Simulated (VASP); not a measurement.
# Na6Au2S3 (a cell with a defect) in VASP: single point with PBE

Aim: the single point of Na6Au2S3 (a cell with a defect) with PBE.

Everything below comes from runs of VASP 6.6.1. Logs are shortened: lines on timing, memory, paths and dates and some standing lists are left out, and cuts for length are marked.

### Step 1. The cell of the first run

The cell holds a defect, 11 atoms: a = 6.896 Å, b = 6.976 Å, c = 6.984 Å, α = 64.49°, β = 67.24°, γ = 64.74°.

### Step 2. Single point, PBE, collinear spin

INCAR reads:

```
PREC = Accurate
ENCUT = 520
EDIFF = 1E-7
ISMEAR = -1
SIGMA = 0.0339
LREAL = False
LASPH = True
NELM = 150
ALGO = Normal
ISIF = 2
LWAVE = False
LCHARG = True
ISPIN = 2
MAGMOM = 0.03 0.14 0.01 0 0 0 0.01 0.01 0.01 0.08 0.01
LORBIT = 11
LMAXMIX = 4
GGA = PE
LELF = True
LVHAR = True
NBANDS = 56
NELECT = 81.0
```

KPOINTS reads:

```
Automatic mesh
0
Gamma
  3 3 3
  0 0.5 0
```

POSCAR reads:

```
Na6Au2S3
1.0
    3.6746570000      2.2685950000      5.3761200000
   -3.7499570000      2.1308090000      5.4823240000
   -0.1569760000     -4.3927990000      5.4266070000
S Na Au
3 6 2
Direct
    0.3713540000      0.3914100000      0.3576150000
    0.8667670000      0.8837780000      0.8361820000
    0.6207630000      0.6341500000      0.6460470000
    0.9882900000      0.5326290000      0.2458450000
    0.2574360000      0.9566910000      0.5338480000
    0.5299890000      0.2394290000      0.9633040000
    0.0278630000      0.4761650000      0.7599400000
    0.7397600000      0.0405540000      0.4711080000
    0.4723130000      0.7653000000      0.0201860000
    0.9923190000      0.9994680000      0.9983160000
    0.4790750000      0.5003600000      0.5135620000
```

Potentials or basis: VASP PAW PBE potentials, release 64 (S, Na_pv, Au).

Command:

```bash
$ cat potpaw_PBE.64/S/POTCAR potpaw_PBE.64/Na_pv/POTCAR potpaw_PBE.64/Au/POTCAR > POTCAR
$ mpirun -np 1 vasp_std > vasp.out
```

OUTCAR:

```text
PREC = Accurate
   ENCUT = 520
   EDIFF = 1E-7
   ISMEAR = -1
   LREAL = False
   LASPH = True
   NELM = 150
   ISIF = 2
   ISPIN = 2
   LORBIT = 11
   GGA = PE
   NELECT = 81.0

 ion  position               nearest neighbor table
   1  0.371  0.391  0.358-  11 2.03   4 2.70   8 2.77
   2  0.867  0.884  0.836-  10 2.20   8 2.64   6 2.78   7 2.78
   3  0.621  0.634  0.646-  11 2.21   5 2.67
   4  0.988  0.533  0.246-   1 2.70  10 2.96
   5  0.257  0.957  0.534-   3 2.67  11 2.93  10 3.12
   6  0.530  0.239  0.963-   2 2.78  11 2.95  10 2.95
   7  0.028  0.476  0.760-   2 2.78  11 2.95  10 3.08
   8  0.740  0.041  0.471-   2 2.64   1 2.77  11 3.02  10 3.16
   9  0.472  0.765  0.020-  10 3.03  11 3.14
  10  0.992  0.999  0.998-   2 2.20   6 2.95   4 2.96   9 3.03   7 3.08   5 3.12   8 3.16
  11  0.479  0.500  0.514-   1 2.03   3 2.21   5 2.93   6 2.95   7 2.95   8 3.02   9 3.14

  LATTYP: Found a triclinic cell.
 ALAT       =    12.5202436436
 B/A-ratio  =     0.5931715097
 C/A-ratio  =     1.6742225577
 COS(alpha) =     0.0008663244
 COS(beta)  =     0.4483342906
 COS(gamma) =     0.8838093951

  Lattice vectors:

 A1 = (  11.0992710000,   2.4063810000,   5.2699160000)
 A2 = (   7.4246140000,   0.1377860000,  -0.1062040000)
 A3 = (   0.0063760000,  13.1916070000,  16.2902810000)

Analysis of symmetry for initial positions (statically):
=====================================================================
 Subroutine PRICEL returns:
 Original cell was already a primitive cell.

 Routine SETGRP: Setting up the symmetry group for a
 triclinic supercell.

 Subroutine GETGRP returns: Found  1 space group operations
 (whereof  1 operations were pure point group operations)
 out of a pool of  2 trial point group operations.

The static configuration has the point symmetry C_1 .

Analysis of symmetry for dynamics (positions and initial velocities):
=====================================================================
 Subroutine PRICEL returns:
 Original cell was already a primitive cell.

 Routine SETGRP: Setting up the symmetry group for a
 triclinic supercell.

 Subroutine GETGRP returns: Found  1 space group operations
 (whereof  1 operations were pure point group operations)
 out of a pool of  2 trial point group operations.

The dynamic configuration has the point symmetry C_1 .

Analysis of structural, dynamic, and magnetic symmetry:
=====================================================================
[... 168 lines left out ...]
 cond. band min:       2.1532773463   @ k =   0.0000   0.1667   0.0000
 fundamental gap:      0.2815667457
 Fermi energy:         2.0252268231

 spin component 1

 k-point     1 :       0.0000    0.1667    0.0000
  band No.  band energies     occupation
      1     -21.7063      1.00000
      2     -21.6620      1.00000
      3     -21.6444      1.00000
      4     -21.6401      1.00000
      5     -21.6056      1.00000
      6     -21.5848      1.00000
[... 759 lines left out ...]
     51       7.7309      0.00000
     52       8.2220      0.00000
 Fermi energy:         2.0252268231

 spin component 2

 k-point     1 :       0.0000    0.1667    0.0000
  band No.  band energies     occupation
      1     -21.7021      1.00000
      2     -21.6607      1.00000
      3     -21.6423      1.00000
      4     -21.6359      1.00000
      5     -21.6037      1.00000
      6     -21.5834      1.00000
[... 759 lines left out ...]
     51       7.7867      0.00000
     52       8.2853      0.00000
 [bands above 52 left out]

------------------------ aborting loop because EDIFF is reached ----------------------------------------

  FORCE on cell =-STRESS in cart. coord.  units (eV):
  Direction    XX          YY          ZZ          XY          YZ          ZX
  --------------------------------------------------------------------------------------
  -------------------------------------------------------------------------------------
  Total       -1.2137701     -3.6423011     15.5886626     -0.7538393     -1.9226604      0.5889626
  in kB       -7.3230128    -21.9750155     94.0507363     -4.5481219    -11.5999447      3.5533752
  external PRESSURE =      21.5842360 kB  Pullay stress =       0.0000000 kB

 VOLUME and BASIS-vectors are now :
 -----------------------------------------------------------------------------
  energy-cutoff  :      520.00
  volume of cell :      265.56
      direct lattice vectors                 reciprocal lattice vectors
     3.674657000  2.268595000  5.376120000     0.134230514  0.073389038  0.063290793
    -3.749957000  2.130809000  5.482324000    -0.135289337  0.078268943  0.059444614
    -0.156976000 -4.392799000  5.426607000     0.003696717 -0.151778815  0.061520296

 POSITION                                       TOTAL-FORCE (eV/Angst)
 -----------------------------------------------------------------------------------
     -0.15931      0.10554      6.08292         0.228765      0.384270     -6.436627
     -0.26032      0.17633     14.04263         0.203177     -0.312748     -1.449521
     -0.19836     -0.07844     10.31976         0.235578      0.138527      2.011884
      1.59570      2.29701      9.56731        -0.457450     -0.257226      0.076840
     -2.72536      0.27746      9.52588        -0.269570      0.015407      0.287491
      0.89846     -2.51909      9.38938        -0.145460      0.076394      0.442381
     -1.80250     -2.26044      6.88418        -0.065644      0.034405     -0.406390
      2.49234     -0.30485      6.75589         0.065951      0.129416     -0.437303
     -1.13742      2.61352      6.84438         0.167363      0.000329     -0.263978
     -0.25824     -0.00456     16.23170        -0.007793     -0.034309      2.086451
     -0.19651     -0.10298      8.10560         0.045082     -0.174468      4.088772
 -----------------------------------------------------------------------------------
    total drift:                               -0.000232      0.000006      0.000209

  FREE ENERGIE OF THE ION-ELECTRON SYSTEM (eV)
  ---------------------------------------------------
  free  energy   TOTEN  =       -35.4738471242 eV

  energy  without entropy=      -35.4732103021  energy(sigma->0) =      -35.47352871

 total charge

# of ion       s       p       d       tot
------------------------------------------
    1        1.319   2.451   0.000   3.770
    2        1.326   2.393   0.000   3.719
    3        1.317   2.416   0.000   3.733
    4        0.053   5.975   0.000   6.028
    5        0.060   5.981   0.000   6.041
    6        0.057   5.979   0.000   6.036
    7        0.058   5.979   0.000   6.036
    8        0.061   5.983   0.000   6.045
    9        0.059   5.980   0.000   6.039
   10        0.723   0.219   8.786   9.729
   11        0.778   0.493   8.780  10.051
--------------------------------------------------
tot          5.811  43.849  17.567  67.227

 magnetization (x)

# of ion       s       p       d       tot
------------------------------------------
    1        0.002   0.032   0.000   0.035
    2        0.008   0.127   0.000   0.134
    3        0.002   0.011   0.000   0.013
    4        0.001   0.001   0.000   0.002
    5        0.001   0.001   0.000   0.002
    6        0.001   0.001   0.000   0.002
    7        0.004   0.004   0.000   0.008
    8        0.004   0.004   0.000   0.008
    9        0.003   0.004   0.000   0.007
   10        0.050   0.084   0.051   0.184
   11        0.004   0.002   0.012   0.018
--------------------------------------------------
tot          0.080   0.269   0.063   0.412
```

Wall time 20 min (1 thread of Intel Xeon Platinum 8259CL at 2.50GHz (Skylake/Cascade Lake), shared host); peak memory 0.68 GiB.

Results:

```
Free energy                                           : -35.4738 eV
Largest force                                         : 6.452 eV/Å
Net moment                                            : 1.00 μB per cell
Site moments                                          : S +0.04, +0.13, +0.01; Na +0.00, +0.01; Au +0.18, +0.02 μB
Valence electrons inside the program's atomic spheres : S 3.77, 3.72, 3.73; Na 6.03, 6.04; Au 9.73, 10.05
```

Forces on the atoms (eV/Å):
```
S    0.229  0.384 -6.437
S    0.203 -0.313 -1.450
S    0.236  0.139  2.012
Na  -0.457 -0.257  0.077
Na  -0.270  0.015  0.287
Na  -0.145  0.076  0.442
Na  -0.066  0.034 -0.406
Na   0.066  0.129 -0.437
Na   0.167  0.000 -0.264
Au  -0.008 -0.034  2.086
Au   0.045 -0.174  4.089
```

Caveat: the cell carries a net charge on a neutralising background, which shifts energy and pressure; the cell is charged against a uniform background, so pressure and absolute levels hang on convention; spin-orbit coupling is left out, which moves the levels of the heavy elements.
